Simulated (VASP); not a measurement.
# Al4P4CO in VASP: notebook

The runs below take Al4P4CO through single point, with PBE+D3(BJ).

All numbers are computed with VASP 6.6.1; they aren't measurements. Logs are shortened: lines on timing, memory, paths and dates and some standing lists are left out, and cuts for length are marked.

### 1 The cell of the first run

The cell holds a slab with vacuum, 10 atoms: a = 7.854 Å, b = 7.854 Å, c = 18.002 Å, α = 90.00°, β = 90.00°, γ = 120.00°.

### 2 Single point, PBE+D3(BJ)

Contents of INCAR:

```
PREC     = Accurate       # precision mode
ENCUT    = 520            # plane-wave cutoff, eV
EDIFF    = 1E-6           # SCF threshold, eV
ISMEAR   = 0              # smearing method
SIGMA    = 0.05           # smearing width, eV
LREAL    = F              # projectors in reciprocal space
LASPH    = T              # aspherical terms in the spheres
NELM     = 120            # most SCF steps
ALGO     = Normal         # electronic algorithm
ISIF     = 2              # what is computed and relaxed
LWAVE    = F              # write WAVECAR
LCHARG   = F              # write CHGCAR
LDIPOL   = T            
IDIPOL   = 3            
DIPOL    = 0.5 0.5 0.215
GGA      = PE             # functional
IVDW     = 12             # dispersion correction
NBANDS   = 32             # bands
GGA_COMPAT= F            
NELMDL   = -8
```

Contents of KPOINTS:

```
Automatic mesh
0
Gamma
  6 6 1
```

Contents of POSCAR:

```
Al4P4CO
1.0
    7.8537136616     -0.0000000001      0.0000000000
   -3.9268568308      6.8015155450      0.0000000000
    0.0000000000      0.0000000000     18.0017745678
Al P C O
4 4 1 1
Direct
    0.1666666667      0.3333333333      0.2222003161
    0.1666666667      0.8333333333      0.2222003161
    0.6666666667      0.3333333333      0.2222003161
    0.6666666667      0.8333333333      0.2222003161
    0.3333333333      0.1666666667      0.2222988935
    0.3333333333      0.6666666667      0.2222988935
    0.8333333333      0.1666666667      0.2222988935
    0.8333333333      0.6666666667      0.2222988935
    0.5000000000      0.0000000000      0.1522072166
    0.5000000000      0.0000000000      0.2166453082
```

Potentials or basis: VASP PAW PBE potentials, release 64 (Al, P, C, O).

Launch:

```bash
cat potpaw_PBE.64/Al/POTCAR potpaw_PBE.64/P/POTCAR potpaw_PBE.64/C/POTCAR potpaw_PBE.64/O/POTCAR > POTCAR
mpirun -np 1 vasp_std > vasp.out
```

OUTCAR:

```text
PREC = Accurate
   ENCUT = 520
   EDIFF = 1E-6
   ISMEAR = 0
   LREAL = F
   LASPH = T
   NELM = 120
   ISIF = 2
   GGA = PE
   IVDW = 12
   NELMDL = -8
 IVDW          = 12

 ion  position               nearest neighbor table
   1  0.167  0.333  0.222-   5 2.27   7 2.27   6 2.27
   2  0.167  0.833  0.222-   6 2.27   8 2.27   5 2.27  10 2.27   9 2.59
   3  0.667  0.333  0.222-   7 2.27   5 2.27   8 2.27  10 2.27   9 2.59
   4  0.667  0.833  0.222-   8 2.27   6 2.27   7 2.27  10 2.27   9 2.59
   5  0.333  0.167  0.222-   1 2.27   3 2.27   2 2.27  10 2.27
   6  0.333  0.667  0.222-   2 2.27   4 2.27   1 2.27  10 2.27
   7  0.833  0.167  0.222-   3 2.27   1 2.27   4 2.27  10 2.27
   8  0.833  0.667  0.222-   4 2.27   2 2.27   3 2.27
   9  0.500  0.000  0.152-  10 1.16   2 2.59   3 2.59   4 2.59
  10  0.500  0.000  0.217-   9 1.16   2 2.27   3 2.27   4 2.27   7 2.27   6 2.27   5 2.27

  LATTYP: Found a hexagonal cell.
 ALAT       =     7.8537136616
 C/A-ratio  =     2.2921353316

  Lattice vectors:

 A1 = (   7.8537136616,  -0.0000000001,   0.0000000000)
 A2 = (  -3.9268568308,   6.8015155450,   0.0000000000)
 A3 = (   0.0000000000,   0.0000000000,  18.0017745678)

Analysis of symmetry for initial positions (statically):
=====================================================================
 Subroutine PRICEL returns:
 Original cell was already a primitive cell.

 Routine SETGRP: Setting up the symmetry group for a
 hexagonal supercell.

 Subroutine GETGRP returns: Found  6 space group operations
 (whereof  2 operations were pure point group operations)
 out of a pool of 24 trial point group operations.

The static configuration has the point symmetry C_1h.
 The point group associated with its full space group is C_3v.

Analysis of symmetry for dynamics (positions and initial velocities):
=====================================================================
 Subroutine PRICEL returns:
 Original cell was already a primitive cell.

 Routine SETGRP: Setting up the symmetry group for a
 hexagonal supercell.

 Subroutine GETGRP returns: Found  6 space group operations
 (whereof  2 operations were pure point group operations)
 out of a pool of 24 trial point group operations.

The dynamic configuration has the point symmetry C_1h.
 The point group associated with its full space group is C_3v.

 Subroutine INISYM returns: Found  6 space group operations
 (whereof  2 operations are pure point group operations),
 and found     1 'primitive' translations

----------------------------------------------------------------------------------------

                                     Primitive cell

  volume of cell :     961.6036

  direct lattice vectors                    reciprocal lattice vectors
     7.853713662 -0.000000000  0.000000000     0.127328299  0.073513028  0.000000000
    -3.926856831  6.801515545  0.000000000     0.000000000  0.147026055  0.000000000
     0.000000000  0.000000000 18.001774568     0.000000000  0.000000000  0.055550079

  length of vectors
     7.853713662  7.853713662 18.001774568     0.147026055  0.147026055  0.055550079

  position of ions in fractional coordinates (direct lattice)
     0.166666667  0.333333333  0.222200316
     0.166666667  0.833333333  0.222200316
     0.666666667  0.333333333  0.222200316
     0.666666667  0.833333333  0.222200316
     0.333333333  0.166666667  0.222298894
     0.333333333  0.666666667  0.222298894
     0.833333333  0.166666667  0.222298894
     0.833333333  0.666666667  0.222298894
     0.500000000  0.000000000  0.152207217
     0.500000000  0.000000000  0.216645308

  ion indices of the primitive-cell ions
   primitive index   ion index
                 1           1
                 2           2
                 3           3
                 4           4
                 5           5
                 6           6
                 7           7
                 8           8
                 9           9
                10          10

----------------------------------------------------------------------------------------

 KPOINTS: Automatic mesh

Automatic generation of k-mesh.
 Grid dimensions read from file:
 generate k-points for:    6    6    1

 Generating k-lattice:

  Cartesian coordinates                     Fractional coordinates (reciprocal lattice)
     0.021221383  0.012252171  0.000000000     0.166666667  0.000000000  0.000000000
     0.000000000  0.024504343  0.000000000     0.000000000  0.166666667  0.000000000
     0.000000000  0.000000000  0.055550079     0.000000000  0.000000000  1.000000000

  Length of vectors
     0.024504343  0.024504343  0.055550079

  Shift w.r.t. Gamma in fractional coordinates (k-lattice)
     0.000000000  0.000000000  0.000000000

 Subroutine IBZKPT returns following result:
 ===========================================

 Found      7 irreducible k-points:

 Following reciprocal coordinates:
            Coordinates               Weight
  0.000000  0.000000  0.000000      1.000000
  0.166667  0.000000  0.000000      6.000000
  0.333333  0.000000  0.000000      6.000000
  0.500000  0.000000  0.000000      3.000000
  0.166667  0.166667  0.000000      6.000000
  0.333333  0.166667  0.000000     12.000000
  0.333333  0.333333  0.000000      2.000000
   k-points           NKPTS =      7   k-points in BZ     NKDIM =      7   number of bands    NBANDS=     32
   number of dos      NEDOS =    301   number of ions     NIONS =     10
   total plane-waves  NPLWV = 504000
   dimension x,y,z NGX =    60 NGY =   60 NGZ =  140
   dimension x,y,z NGXF=   120 NGYF=  120 NGZF=  280
   ions per type =               4   4   1   1
   NGX,Y,Z   is equivalent  to a cutoff of  12.70, 12.70, 12.93 a.u.
   NGXF,Y,Z  is equivalent  to a cutoff of  25.40, 25.40, 25.86 a.u.
 SYSTEM =  unknown system
   PREC   = accura    normal or accurate (medium, high low for compatibility)
   ISTART =      0    job   : 0-new  1-cont  2-samecut
   ICHARG =      2    charge: 1-file 2-atom 10-const
   ISPIN  =      1    spin polarized calculation?
   LNONCOLLINEAR =      F non collinear calculations
   LSORBIT =      F    spin-orbit coupling
   LASPH  =      T    aspherical Exc in radial PAW
   ENCUT  =  520.0 eV  38.22 Ry    6.18 a.u.  14.60 14.60 33.47*2*pi/ulx,y,z
   NELM   =    120;   NELMIN=  2; NELMDL= -8     # of ELM steps
   EDIFF  = 0.1E-05   stopping-criterion for ELM
   LREAL  =      F    real-space projection
   EDIFFG = 0.1E-04   stopping-criterion for IOM
   NSW    =      0    number of steps for IOM
   IBRION =     -1    ionic relax: 0-MD 1-quasi-New 2-CG
   NFREE  =      0    steps in history (QN), initial steepest desc. (CG)
   ISIF   =      2    stress and relaxation
   ISYM   =      2    0-nonsym 1-usesym 2-fastsym
   POTIM  = 0.5000    time-step for ionic-motion
   TEBEG  =    0.0;   TEEND  =   0.0 temperature during run
   PSTRESS=    0.0 pullay stress
   NELECT =      42.0000    total number of electrons
   NUPDOWN=      -1.0000    fix difference up-down
   EMIN   =  10.00;   EMAX   =-10.00  energy-range for DOS
   EFERMI =   0.00;   METHOD = LEGACY
   ISMEAR =     0;   SIGMA  =   0.05  broadening in eV -4-tet -1-fermi 0-gaus
   EFERMI_NEDOS =   21; number of points for ismear=-14 and -15
   IALGO  =     38    algorithm
   IMIX   =      4    mixing-type and parameters
     AMIX     =   0.40;   BMIX     =  1.00
     AMIX_MAG =   1.60;   BMIX_MAG =  1.00
  volume/ion in A,a.u.               =      96.16       648.92
  Fermi-wavevector in a.u.,A,eV,Ry     =   0.576535  1.089494  4.522481  0.332393
  Thomas-Fermi vector in A             =   1.619075
   LORBIT       =      0    0 simple, 1 ext, 2 COOP (PROOUT), +10 PAW based schemes
   GGA     = PE    functional components
   LHFCALC =     F    Hartree Fock is set to
   AEXX    =    0.0000 exact exchange contribution
   IVDW    =    12    specifies the selected vdW correction
   LEPSILON=     F    determine dielectric tensor
   LRPA    =     F    only Hartree local field effects (RPA)
 non-spin polarized calculation
 Gauss-broadening in eV      SIGMA  =   0.05
  energy-cutoff  :      520.00
  volume of cell :      961.60
 maximum number of plane-waves:     25945
 NGX is ok and might be reduce to    60
   NGX = 29   NGY = 29   NGZ = 67

 number of electron      41.9999996 magnetization

 dipolmoment           0.000000      0.000000     -0.115816 electrons x Angstroem

 Free energy of the ion-electron system (eV)
  ---------------------------------------------------
  ext. energy  EPLUGINS =         0.00000000
  ---------------------------------------------------
  free energy    TOTEN  =       -46.62676206 eV

  energy without entropy =      -46.62676206  energy(sigma->0) =      -46.62676206

 E-fermi :  -3.4226     XC(G=0):  -2.4195

 val. band max:       -3.6620866490   @ k =   0.5000   0.0000   0.0000
 cond. band min:      -2.1427984714   @ k =   0.3333   0.3333   0.0000
 fundamental gap:      1.5192881776
 Fermi energy:        -3.4226320920

 k-point     1 :       0.0000    0.0000    0.0000
  band No.  band energies     occupation
      1     -28.6933      2.00000
      2     -14.4439      2.00000
      3     -14.3860      2.00000
      4     -14.3860      2.00000
      5     -13.4000      2.00000
      6     -12.5625      2.00000
[... 24 lines left out ...]
     31       1.1373      0.00000
     32       1.6275      0.00000

 k-point     2 :       0.1667    0.0000    0.0000
  band No.  band energies     occupation
      1     -28.6932      2.00000
      2     -14.5049      2.00000
      3     -14.3897      2.00000
      4     -14.3367      2.00000
      5     -13.3311      2.00000
      6     -12.5978      2.00000
[... 167 lines left out ...]
 k-point     7 :       0.3333    0.3333    0.0000
  band No.  band energies     occupation
      1     -28.6931      2.00000
      2     -14.5596      2.00000
      3     -14.4620      2.00000
      4     -14.2716      2.00000
      5     -13.0137      2.00000
      6     -12.6936      2.00000
[... 24 lines left out ...]
     31       1.4271      0.00000
     32       1.4473      0.00000

------------------------ aborting loop because EDIFF is reached ----------------------------------------

 vacuum level on the upper side and lower side of the slab       (xc-potential included)        -0.286         0.068

 Edisp (eV)   -1.24537

 E8    (eV) :    -0.5314

  FORCE on cell =-STRESS in cart. coord.  units (eV):
  Direction    XX          YY          ZZ          XY          YZ          ZX
  --------------------------------------------------------------------------------------
  -------------------------------------------------------------------------------------
  Total      17.51268    17.51268     6.49296    -0.00000     0.00000     0.00000
  in kB      29.17878    29.17878    10.81826    -0.00000     0.00000     0.00000
  external pressure =       23.06 kB  Pullay stress =        0.00 kB

 VOLUME and BASIS-vectors are now :
 -----------------------------------------------------------------------------
  energy-cutoff  :      520.00
  volume of cell :      961.60
      direct lattice vectors                 reciprocal lattice vectors
     7.853713662 -0.000000000  0.000000000     0.127328299  0.073513028  0.000000000
    -3.926856831  6.801515545  0.000000000     0.000000000  0.147026055  0.000000000
     0.000000000  0.000000000 18.001774568     0.000000000  0.000000000  0.055550079

 POSITION                                       TOTAL-FORCE (eV/Angst)
 -----------------------------------------------------------------------------------
      0.00000      2.26717      4.00000        -0.000000     -0.000000      0.549141
     -1.96343      5.66793      4.00000        -0.819483     -0.473129      0.044147
      3.92686      2.26717      4.00000        -0.000000      0.946258      0.044147
      1.96343      5.66793      4.00000         0.819483     -0.473129      0.044147
      1.96343      1.13359      4.00177        -2.429522      1.402685      0.080318
     -0.00000      4.53434      4.00177        -0.000000     -2.805370      0.080318
      5.89029      1.13359      4.00177         2.429522      1.402685      0.080318
      3.92686      4.53434      4.00177        -0.000000     -0.000000      0.038835
      3.92686     -0.00000      2.74000        -0.000000     -0.000000     -5.580639
      3.92686     -0.00000      3.90000        -0.000000     -0.000000      4.619268
 -----------------------------------------------------------------------------------
    total drift:                                0.000000      0.000000      0.000393

  FREE ENERGIE OF THE ION-ELECTRON SYSTEM (eV)
  ---------------------------------------------------
  free  energy   TOTEN  =       -47.8721293235 eV

  energy  without entropy=      -47.8721293235  energy(sigma->0) =      -47.87212932

 vacuum level on the upper side and lower side of the slab         1.624         1.977
```

Wall time 6.5 min (1 thread of Intel Xeon 6975P-C (Granite Rapids), shared host); peak memory 1.1 GiB.

Results:

```
Free energy                : -47.8721 eV
Largest force              : 5.581 eV/Å
Band gap on the k mesh     : 1.52 eV (least direct gap 1.59 eV)
Dispersion energy per atom : -0.125 eV
```

Forces on the atoms (eV/Å):
```
Al   0.000  0.000  0.549
Al  -0.819 -0.473  0.044
Al   0.000  0.946  0.044
Al   0.819 -0.473  0.044
P   -2.430  1.403  0.080
P    0.000 -2.805  0.080
P    2.430  1.403  0.080
P    0.000  0.000  0.039
C    0.000  0.000 -5.581
O    0.000  0.000  4.619
```

### 3 Single point, PBE+D3(BJ)

Contents of INCAR:

```
SYSTEM = Al4P4CO
  ALGO = Normal
  DIPOL = 0.5 0.5 0.220
  EDIFF = 1E-6
  ENCUT = 520
  GGA = PE
  GGA_COMPAT = .FALSE.
  IDIPOL = 3
  ISIF = 2
  ISMEAR = 0
  IVDW = 12
  LASPH = .TRUE.
  LCHARG = .FALSE.
  LDIPOL = .TRUE.
  LREAL = .FALSE.
  LWAVE = .FALSE.
  NBANDS = 32
  NELM = 120
  NELMDL = -8
  PREC = Accurate
  SIGMA = 0.05
```

Contents of KPOINTS:

```
k-points
0
G
  6 6 1
  0 0 0
```

Changes to POSCAR since step 2:

```diff
@@ -16,3 +16,3 @@
     0.8333333333      0.6666666667      0.2222988935
-    0.5000000000      0.0000000000      0.1522072166
-    0.5000000000      0.0000000000      0.2166453082
+    0.5000000000      0.0000000000      0.1766492513
+    0.5000000000      0.0000000000      0.2410873430
```

Potentials or basis: VASP PAW PBE potentials, release 64 (Al, P, C, O).

Launch:

```bash
cat potpaw_PBE.64/Al/POTCAR potpaw_PBE.64/P/POTCAR potpaw_PBE.64/C/POTCAR potpaw_PBE.64/O/POTCAR > POTCAR
mpirun -np 1 vasp_std > vasp.out
```

It took 7 min on 1 thread of Intel Xeon 6975P-C (Granite Rapids), shared host; peak memory 1.1 GiB.

It converged, with:

```yaml
Free_energy: -47.7599 eV
Largest_force: 7.878 eV/Å
Band_gap_on_the_k_mesh: 1.34 eV (least direct gap 1.39 eV)
Dispersion_energy_per_atom: -0.122 eV
```

Forces in eV/Å, atoms in the order of the input:
```
Al   0.000  0.000 -0.323
Al  -0.736 -0.425  0.063
Al   0.000  0.850  0.063
Al   0.736 -0.425  0.063
P   -2.417  1.395 -0.082
P    0.000 -2.791 -0.082
P    2.417  1.395 -0.082
P    0.000  0.000 -0.018
C    0.000  0.000 -7.479
O    0.000  0.000  7.878
```

Levels at points of the mesh, in eV from the valence-band top:
```csv
k point,band 17,band 18,band 19,band 20,band 21,band 22,band 23,band 24,band 25,band 26
"(0.00, 0.00, 0.00)",-1.13,-1.13,-0.40,-0.40,-0.10,1.92,1.92,2.39,2.39,2.39
"(0.50, 0.00, 0.00)",-1.30,-1.29,-0.67,-0.06,0.00,1.52,2.31,3.16,3.66,3.68
```
